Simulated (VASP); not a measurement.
# Eu (Im-3m) in VASP: a series of runs

The runs below take Eu through single point, relaxation of cell and atoms, with PBE.

All numbers are computed with VASP 6.6.1; they aren't measurements. Logs are shortened: lines on timing, memory, paths and dates and some standing lists are left out, and cuts for length are marked.

**1. The cell of the first run**

Symmetry: Im-3m, No. 229, cubic system. Conventional cell: a = 4.384 Å, b = 4.384 Å, c = 4.384 Å, α = 90.00°, β = 90.00°, γ = 90.00°. Within 5.0 Å of Eu (site symmetry m-3m) lie 14 Eu at 3.80 to 4.38 Å.

**2. Single point, PBE, collinear spin, ferromagnetic start**

The input, INCAR:

```
ALGO = Normal
EDIFF = 1E-6
ENCUT = 520
GGA = PE
ISIF = 2
ISMEAR = -1
ISPIN = 2
LASPH = T
LCHARG = F
LMAXMIX = 6
LORBIT = 11
LREAL = F
LWAVE = F
MAGMOM = 7
NBANDS = 18
NELM = 150
PREC = Accurate
SIGMA = 0.05
```

The input, KPOINTS:

```
k-points
0
Gamma
  14 14 14
```

The input, POSCAR:

```
Eu
1.0
   -2.1920587368      2.1920587368      2.1920587368
    2.1920587368     -2.1920587368      2.1920587368
    2.1920587368      2.1920587368     -2.1920587368
Eu
1
Direct
    0.0000000000      0.0000000000      0.0000000000
```

Potentials or basis: VASP PAW PBE potentials, release 64 (Eu).

Started as:

```bash
$ cat potpaw_PBE.64/Eu/POTCAR > POTCAR
$ mpirun -np 1 vasp_std > vasp.out
```

OUTCAR:

```text
EDIFF = 1E-6
   ENCUT = 520
   GGA = PE
   ISIF = 2
   ISMEAR = -1
   ISPIN = 2
   LASPH = T
   LORBIT = 11
   LREAL = F
   NELM = 150
   PREC = Accurate

 ion  position               nearest neighbor table
   1  0.000  0.000  0.000-

  LATTYP: Found a body centered cubic cell.
 ALAT       =     4.3841174736

  Lattice vectors:

 A1 = (  -2.1920587368,   2.1920587368,   2.1920587368)
 A2 = (   2.1920587368,  -2.1920587368,   2.1920587368)
 A3 = (   2.1920587368,   2.1920587368,  -2.1920587368)

Analysis of symmetry for initial positions (statically):
=====================================================================
 Subroutine PRICEL returns:
 Original cell was already a primitive cell.

 Routine SETGRP: Setting up the symmetry group for a
 body centered cubic supercell.

 Subroutine GETGRP returns: Found 48 space group operations
 (whereof 48 operations were pure point group operations)
 out of a pool of 48 trial point group operations.

The static configuration has the point symmetry O_h .

Analysis of symmetry for dynamics (positions and initial velocities):
=====================================================================
 Subroutine PRICEL returns:
 Original cell was already a primitive cell.

 Routine SETGRP: Setting up the symmetry group for a
 body centered cubic supercell.

 Subroutine GETGRP returns: Found 48 space group operations
 (whereof 48 operations were pure point group operations)
 out of a pool of 48 trial point group operations.

The dynamic configuration has the point symmetry O_h .

Analysis of structural, dynamic, and magnetic symmetry:
=====================================================================
 Subroutine PRICEL returns:
 Original cell was already a primitive cell.

 Routine SETGRP: Setting up the symmetry group for a
 body centered cubic supercell.

 Subroutine GETGRP returns: Found 48 space group operations
 (whereof 48 operations were pure point group operations)
 out of a pool of 48 trial point group operations.

The overall configuration has the point symmetry O_h .

 Subroutine INISYM returns: Found 48 space group operations
 (whereof 48 operations are pure point group operations),
 and found     1 'primitive' translations

----------------------------------------------------------------------------------------

                                     Primitive cell

  volume of cell :      42.1324

  direct lattice vectors                    reciprocal lattice vectors
    -2.192058737  2.192058737  2.192058737     0.000000000  0.228096078  0.228096078
     2.192058737 -2.192058737  2.192058737     0.228096078  0.000000000  0.228096078
     2.192058737  2.192058737 -2.192058737     0.228096078  0.228096078  0.000000000

  length of vectors
[... 93 lines left out ...]
   EMIN   =  10.00;   EMAX   =-10.00  energy-range for DOS
   EFERMI =   0.00;   METHOD = LEGACY
   ISMEAR =    -1;   SIGMA  =   0.05  broadening in eV -4-tet -1-fermi 0-gaus
   EFERMI_NEDOS =   21; number of points for ismear=-14 and -15
   IALGO  =     38    algorithm
   IMIX   =      4    mixing-type and parameters
     AMIX     =   0.40;   BMIX     =  1.00
     AMIX_MAG =   1.60;   BMIX_MAG =  1.00
  volume/ion in A,a.u.               =      42.13       284.32
  Fermi-wavevector in a.u.,A,eV,Ry     =   1.209722  2.286043 19.911141  1.463428
  Thomas-Fermi vector in A             =   2.345291
   LORBIT       =     11    0 simple, 1 ext, 2 COOP (PROOUT), +10 PAW based schemes
   GGA     = PE    functional components
   LHFCALC =     F    Hartree Fock is set to
   AEXX    =    0.0000 exact exchange contribution
   IVDW    =     0    specifies the selected vdW correction
   LEPSILON=     F    determine dielectric tensor
   LRPA    =     F    only Hartree local field effects (RPA)
 spin polarized calculation
  energy-cutoff  :      520.00
  volume of cell :       42.13
 maximum number of plane-waves:      1157
   NGX = 15   NGY = 15   NGZ = 15

 number of electron      16.9999992 magnetization       7.2565746

 Free energy of the ion-electron system (eV)
  ---------------------------------------------------
  ext. energy  EPLUGINS =         0.00000000
  ---------------------------------------------------
  free energy    TOTEN  =       -11.44368563 eV

  energy without entropy =      -11.43080891  energy(sigma->0) =      -11.43724727

 E-fermi :   2.1067     XC(G=0):  -8.8229

 val. band max:        2.0966943791   @ k =  -0.4286   0.4286   0.3571
 cond. band min:       2.1110424740   @ k =   0.2857   0.2857   0.0000
 fundamental gap:      0.0143480949
 Fermi energy:         2.1066765588

 spin component 1

 k-point     1 :       0.0000    0.0000    0.0000
  band No.  band energies     occupation
      1     -39.5419      1.00000
      2     -18.0968      1.00000
      3     -18.0968      1.00000
      4     -18.0968      1.00000
      5      -2.2634      1.00000
      6       1.5769      0.99997
[... 493 lines left out ...]
     17       7.5222      0.00000
     18       9.2439      0.00000

 [... further k-points ...]

 spin component 2

 k-point     1 :       0.0000    0.0000    0.0000
  band No.  band energies     occupation
      1     -36.4214      1.00000
      2     -15.7743      1.00000
      3     -15.7743      1.00000
      4     -15.7743      1.00000
      5      -1.5244      1.00000
      6       4.9051      0.00000
[... 493 lines left out ...]
     17       8.8604      0.00000
     18      10.5607      0.00000

 [... further k-points ...]
[... 5 lines left out ...]
  --------------------------------------------------------------------------------------
  -------------------------------------------------------------------------------------
  Total       -0.0728114     -0.0728114     -0.0728114     -0.0000000     -0.0000000      0.0000000
  in kB       -2.7688113     -2.7688113     -2.7688113     -0.0000000     -0.0000000      0.0000000
  external PRESSURE =      -2.7688113 kB  Pullay stress =       0.0000000 kB

 VOLUME and BASIS-vectors are now :
 -----------------------------------------------------------------------------
  energy-cutoff  :      520.00
  volume of cell :       42.13
      direct lattice vectors                 reciprocal lattice vectors
    -2.192058737  2.192058737  2.192058737     0.000000000  0.228096078  0.228096078
     2.192058737 -2.192058737  2.192058737     0.228096078  0.000000000  0.228096078
     2.192058737  2.192058737 -2.192058737     0.228096078  0.228096078  0.000000000

 POSITION                                       TOTAL-FORCE (eV/Angst)
 -----------------------------------------------------------------------------------
      0.00000      0.00000      0.00000         0.000000      0.000000      0.000000
 -----------------------------------------------------------------------------------
    total drift:                               -0.000000     -0.000000     -0.000000

  FREE ENERGIE OF THE ION-ELECTRON SYSTEM (eV)
  ---------------------------------------------------
  free  energy   TOTEN  =       -11.4436856295 eV

  energy  without entropy=      -11.4308089099  energy(sigma->0) =      -11.43724727

 total charge

# of ion       s       p       d       f       tot
--------------------------------------------------
    1        2.085   5.711   0.292   6.644  14.732

 magnetization (x)

# of ion       s       p       d       f       tot
--------------------------------------------------
    1       -0.004  -0.096   0.123   6.641   6.665
```

stdout:

```text
POSCAR found type information on POSCAR Eu
 POSCAR found :  1 types and       1 ions
 scaLAPACK will be used
 LDA part: xc-table for (Slater+PW92), standard interpolation
 POSCAR, INCAR and KPOINTS ok, starting setup
 FFT: planning ... GRIDC
 FFT: planning ... GRID_SOFT
 FFT: planning ... GRID
 WAVECAR not read
 entering main loop
```

It took 2.4 min on 1 thread of Intel Xeon Platinum 8124M at 3.00GHz (Skylake/Cascade Lake), shared host; peak memory 0.27 GiB.

What came out:

| Item | Value |
| --- | --- |
| Free energy | -11.4437 eV |
| Pressure | -0.3 GPa |
| Net moment | 7.26 μB per cell |
| Site moments | Eu +6.67 μB |
| Valence electrons inside the program's atomic spheres | Eu 14.73 |

Caveat: spin-orbit coupling is left out, which moves the levels of the heavy elements; semilocal functionals describe open f shells poorly, which spoils levels, moments and volumes. The state reached can hang on the start; a lower one may exist.

**3. Single point, PBE, collinear spin, ferromagnetic start**

The input, INCAR:

```
SYSTEM = Eu
ALGO     = Normal         ! electronic algorithm
EDIFF    = 1E-6           ! SCF threshold, eV
ENCUT    = 520            ! plane-wave cutoff, eV
GGA      = PE             ! functional
ISIF     = 2              ! what is computed and relaxed
ISMEAR   = -1             ! smearing method
ISPIN    = 2              ! spin polarisation
LASPH    = .True.         ! aspherical terms in the spheres
LCHARG   = .True.         ! write CHGCAR
LELF     = .True.         ! ELF
LMAXMIX  = 6              ! l up to which the mixer works
LORBIT   = 11             ! projections on sites
LREAL    = .False.        ! projectors in reciprocal space
LVHAR    = .True.       
LWAVE    = .False.        ! write WAVECAR
MAGMOM   = 7              ! initial moments
NBANDS   = 18             ! bands
NELM     = 150            ! most SCF steps
PREC     = Accurate       ! precision mode
SIGMA    = 0.05           ! smearing width, eV
```

The input, KPOINTS:

```
k-points
0
Gamma
  14 14 14
  0 0 0
```

POSCAR is that of step 2.

Potentials or basis: VASP PAW PBE potentials, release 64 (Eu).

Started as:

```bash
$ cat potpaw_PBE.64/Eu/POTCAR > POTCAR
$ mpirun -np 1 vasp_std > vasp.out
```

Wall time 2.5 min (1 thread of Intel Xeon Platinum 8124M at 3.00GHz (Skylake/Cascade Lake), shared host); peak memory 0.28 GiB.

The run converged. Its results:

```yaml
Free_energy: -11.4437 eV
Pressure: -0.3 GPa
Net_moment: 7.26 μB per cell
Site_moments: Eu +6.67 μB
Valence_electrons_inside_the_program's_atomic_spheres: Eu 14.73
```

Levels at points of the mesh, in eV from the Fermi level:
Spin up:
```csv
k point,band 9,band 10,band 11,band 12,band 13,band 14,band 15,band 16
"(0.00, 0.00, 0.00)",-0.37,-0.37,-0.37,-0.33,1.82,1.82,1.82,3.54
"(0.50, 0.00, 0.00)",-0.39,-0.38,-0.37,-0.36,0.42,0.84,3.44,4.15
"(0.50, 0.50, 0.50)",-0.49,-0.49,-0.33,-0.33,-0.33,5.03,5.03,5.03
```
Spin down:
```
           k point  band 2  band 3  band 4  band 5  band 6  band 7  band 8  band 9
(0.00, 0.00, 0.00)  -17.88  -17.88  -17.88   -3.63    2.80    2.80    2.80    3.96
(0.50, 0.00, 0.00)  -18.44  -18.06  -17.88   -0.96    1.29    1.56    3.89    4.22
(0.50, 0.50, 0.50)  -18.27  -18.27  -18.27   -0.34   -0.34    3.94    3.94    3.94
```

Caveat: spin-orbit coupling is left out, which moves the levels of the heavy elements; semilocal functionals describe open f shells poorly, which spoils levels, moments and volumes. The state reached can hang on the start; a lower one may exist.

**4. Relaxation of cell and atoms, PBE, collinear spin, ferromagnetic start**

This run uses another cell than the first one, of 33.37 Å³/atom.

The input, INCAR:

```
PREC = Accurate
ENCUT = 600
EDIFF = 1E-6
ISMEAR = -1
SIGMA = 0.05
LREAL = F
LASPH = T
NELM = 150
ALGO = Normal
ISIF = 3
LWAVE = F
LCHARG = F
ISPIN = 2
MAGMOM = 7
LORBIT = 11
LMAXMIX = 6
GGA = PE
IBRION = 2
NSW = 100
EDIFFG = -0.005
```

The input, KPOINTS:

```
Automatic mesh
0
Gamma
  14 14 14
```

The input, POSCAR:

```
Eu
1.0
   -2.0281634582      2.0281634582      2.0281634582
    2.0281634582     -2.0281634582      2.0281634582
    2.0281634582      2.0281634582     -2.0281634582
Eu
1
Direct
    0.0000000000      0.0000000000      0.0000000000
```

Potentials or basis: VASP PAW PBE potentials, release 64 (Eu).

Started as:

```bash
$ cat potpaw_PBE.64/Eu/POTCAR > POTCAR
$ mpirun -np 1 vasp_std > vasp.out
```

OUTCAR:

```text
PREC = Accurate
   ENCUT = 600
   EDIFF = 1E-6
   ISMEAR = -1
   LREAL = F
   LASPH = T
   NELM = 150
   ISIF = 3
   ISPIN = 2
   LORBIT = 11
   GGA = PE
   IBRION = 2
   NSW = 100
   EDIFFG = -0.005

 ion  position               nearest neighbor table
   1  0.000  0.000  0.000-

  LATTYP: Found a body centered cubic cell.
 ALAT       =     4.0563269164

  Lattice vectors:

 A1 = (  -2.0281634582,   2.0281634582,   2.0281634582)
 A2 = (   2.0281634582,  -2.0281634582,   2.0281634582)
 A3 = (   2.0281634582,   2.0281634582,  -2.0281634582)

Analysis of symmetry for initial positions (statically):
=====================================================================
 Subroutine PRICEL returns:
 Original cell was already a primitive cell.

 Routine SETGRP: Setting up the symmetry group for a
 body centered cubic supercell.

 Subroutine GETGRP returns: Found 48 space group operations
 (whereof 48 operations were pure point group operations)
[... 463 lines left out ...]

  energy without entropy =      -11.43056904  energy(sigma->0) =      -11.43687841

 E-fermi :   2.1893     XC(G=0):  -8.9150

 val. band max:        2.1864832775   @ k =  -0.4286   0.5000   0.2857
 cond. band min:       2.1905026897   @ k =  -0.4286   0.5000   0.2143
 fundamental gap:      0.0040194122
 Fermi energy:         2.1893337556

 spin component 1

 k-point     1 :       0.0000    0.0000    0.0000
  band No.  band energies     occupation
      1     -39.4405      1.00000
      2     -17.9769      1.00000
      3     -17.9769      1.00000
      4     -17.9769      1.00000
      5      -2.2088      1.00000
      6       1.6563      0.99998
[... 435 lines left out ...]
      5       1.4146      1.00000
      6       1.6545      0.99998
[... 8 lines left out ...]
     15       5.9654      0.00000
     16       6.2930      0.00000

 [... further k-points ...]

 spin component 2

 k-point     1 :       0.0000    0.0000    0.0000
  band No.  band energies     occupation
      1     -36.3241      1.00000
      2     -15.6554      1.00000
      3     -15.6554      1.00000
      4     -15.6554      1.00000
      5      -1.4632      1.00000
      6       5.0161      0.00000
[... 475 lines left out ...]
  FREE ENERGIE OF THE ION-ELECTRON SYSTEM (eV)
  ---------------------------------------------------
  free  energy   TOTEN  =       -11.4431877820 eV

  energy  without entropy=      -11.4305690401  energy(sigma->0) =      -11.43687841

 reached required accuracy - stopping structural energy minimisation

 total charge

# of ion       s       p       d       f       tot
--------------------------------------------------
    1        2.087   5.709   0.303   6.637  14.735

 magnetization (x)

# of ion       s       p       d       f       tot
--------------------------------------------------
    1       -0.003  -0.095   0.124   6.634   6.660
```

Wall time 22 min (1 thread of Intel Xeon Platinum 8124M at 3.00GHz (Skylake/Cascade Lake), shared host); peak memory 0.29 GiB.

What came out:

```
Free energy                                           : -11.4432 eV
Relaxed volume                                        : 41.19 Å³/atom
Relaxed cell                                          : a = 3.768 Å, b = 3.768 Å, c = 3.768 Å, α = 109.47°, β = 109.47°, γ = 109.47°
Space group after relaxing (to 0.1 Å)                 : Im-3m (No. 229)
Energy gained by relaxing                             : 100.8 meV/atom
Ionic steps                                           : 9
Pressure after relaxing                               : 0.0 GPa
Net moment                                            : 7.24 μB per cell
Site moments                                          : Eu +6.66 μB
Valence electrons inside the program's atomic spheres : Eu 14.73
```

The path:
```csv
step,energy change (eV),largest force (eV/Å),pressure (GPa),volume (Å³)
1,0.0000,0.0000,4.74,33.37
2,-0.0892,0.0000,1.27,38.37
3,-0.1005,0.0000,-0.23,41.83
4,-0.1008,0.0000,0.12,41.24
5,-0.1008,0.0000,-0.07,41.44
6,-0.1008,0.0000,-0.21,41.32
7,-0.1006,0.0000,0.17,40.96
8,-0.1008,0.0000,0.06,41.12
9,-0.1008,0.0000,0.01,41.19
```

Final structure:
```cif
data_structure
_symmetry_space_group_name_H-M 'P 1'
_symmetry_Int_Tables_number 1
_cell_length_a 3.7681
_cell_length_b 3.7681
_cell_length_c 3.7681
_cell_angle_alpha 109.471
_cell_angle_beta 109.471
_cell_angle_gamma 109.471
_cell_volume 41.19
loop_
_atom_site_label
_atom_site_type_symbol
_atom_site_fract_x
_atom_site_fract_y
_atom_site_fract_z
_atom_site_occupancy
Eu1 Eu 0.00000 0.00000 0.00000 1
```

Caveat: the volume moved by over 15 % at a fixed basis, so the end points are rough; spin-orbit coupling is left out, which moves the levels of the heavy elements; semilocal functionals describe open f shells poorly, which spoils levels, moments and volumes.
